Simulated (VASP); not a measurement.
Here is a VASP 6.6.1 calculation.

File INCAR:

```
PREC = Accurate
ENCUT = 600
EDIFF = 1E-6
ISMEAR = 0
SIGMA = 0.2
LREAL = F
LASPH = T
NELM = 120
ALGO = Normal
ISIF = 2
LWAVE = F
LCHARG = F
GGA = PE
NBANDS = 34
GGA_COMPAT = F
```

Contents of KPOINTS:

```
Automatic mesh
0
Gamma
  4 4 4
```

File POSCAR:

```
CuSn3
1.0
    4.5501725700      0.0000000000      0.0000000000
    0.0000000000      4.5501725700      0.0000000000
    0.0000000000      0.0000000000      4.5501725700
Cu Sn
1 3
Direct
    0.0000000000      0.0000000000      0.0000000000
    0.0000000000      0.5000000000      0.5000000000
    0.5000000000      0.5000000000      0.0000000000
    0.5000000000      0.0000000000      0.5000000000
```

Potentials or basis: VASP PAW PBE potentials, release 64 (Cu, Sn_d).

The run is started by

```bash
$ cat potpaw_PBE.64/Cu/POTCAR potpaw_PBE.64/Sn_d/POTCAR > POTCAR
$ mpirun -np 1 vasp_std > vasp.out
```

**Question.** What does it give for the pressure?

**Answer.** 0.3 GPa.

**Question.** Estimate the band gap on the k mesh.

**Answer.** Zero (an odd number of electrons rules out a gap without spin polarisation).

Caveat: spin-orbit coupling is left out, which moves the levels of the heavy elements.

Time and hardware: the PBE single point behind this (4 atoms in its input) took 32 s (wall time) on one MPI rank of Intel Xeon (Emerald Rapids). The host was shared with other jobs, which can slow a run.
